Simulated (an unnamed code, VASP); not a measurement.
Si2Mo: VASP beside the unnamed code

Contents of INCAR:

```
SYSTEM = Si2Mo
ALGO = Normal
EDIFF = 1E-6
ENCUT = 520
GGA = PE
ISIF = 2
ISMEAR = -1
LASPH = .TRUE.
LCHARG = .FALSE.
LREAL = .FALSE.
LWAVE = .FALSE.
NBANDS = 18
NELM = 100
PREC = Accurate
SIGMA = 0.08
```

KPOINTS

```
k-points
0
G
  16 16 16
  0 0 0
```

POSCAR

```
Si2Mo
1.0
   -1.4279975698      1.4279975698      3.4954377241
    1.4279975698     -1.4279975698      3.4954377241
    1.4279975698      1.4279975698     -3.4954377241
Mo Si
1 2
Direct
    0.0000000000      0.0000000000      0.0000000000
    0.3350797548      0.3350797548      0.0000000000
   -0.3350797548     -0.3350797548      0.0000000000
```

Input for the unnamed code:

```yaml
crystal:
  lattice:
    - [-1.4279975698, 1.4279975698, 3.4954377241]
    - [1.4279975698, -1.4279975698, 3.4954377241]
    - [1.4279975698, 1.4279975698, -3.4954377241]
  atoms:
    - { symbol: Mo, position: [0.0, 0.0, 0.0] }
    - { symbol: Si, position: [0.3350797548, 0.3350797548, 0.0] }
    - { symbol: Si, position: [-0.3350797548, -0.3350797548, 0.0] }
kpoints:
  mp_grid: { grid: [16, 16, 16] }
scf:
  occupations: { method: fermi_dirac, width: 0.08 }
hamiltonian:
  xc: pbe
  pseudopotentials: { kind: paw }
output:
  forces: true
  stress: true
  eigenvalues: true
  write_density: true
  write_potential: true
  elf: true
  volumetric_format: npy
```

Change from the starting cell: volume scaled by 0.7, to set the pressure.

Alike in both runs: task single point; functional PBE; k mesh 16 × 16 × 16; occupations fermi-dirac, width 0.08 eV; no spin polarisation.

|  | VASP | unnamed code |
| --- | --- | --- |
| version | VASP 6.6.1 | unnamed code |
| potentials or method | VASP PAW PBE potentials, release 64 (Mo_sv, Si) | PAW with the unnamed code's default frozen-core files, scalar-relativistic |
| plane-wave cutoff (eV) | 520 | 420 |
| valence electrons in the cell | 22 | 22 |

The unnamed code gave:

```
pressure (GPa)                                                : 158.7
traceless stress, the component that is largest in VASP (GPa) : 15.42
rms of the force components (eV/Å)                            : 0.544
```

Which values does VASP return?

Pressure (GPa): 159.5; traceless stress, the component that is largest in VASP (GPa): 15.35; rms of the force components (eV/Å): 0.551.

Atom by atom the forces differ by 0.007 eV/Å (rms over components). Both programs put the cell under a high pressure, so it lies far from rest at this level. With one functional, cell and mesh, what is left measures potentials, basis and numerics.

Noted on VASP's run: the cell as given lies far from equilibrium.

How long it took:

|  | VASP | unnamed code |
| --- | --- | --- |
| wall time | not given | 13 s |
| run on | 1 core | 2 threads |
| processor | AMD EPYC 9R45 (Zen 5) | AMD EPYC 7R43 (Zen 3) |
| launch command | `mpirun -np 1 vasp_std > vasp.out` | `dft run input.yaml --threads 2 --pin off --max-ram 5120MiB --backend cpu --events-out ev --progress --plain --runs-dir out` |

Each time is that of a single run on a shared host, so it is rough. A time includes anything else that the run computed. The unnamed code was a development build. These times show the scale of the cost.
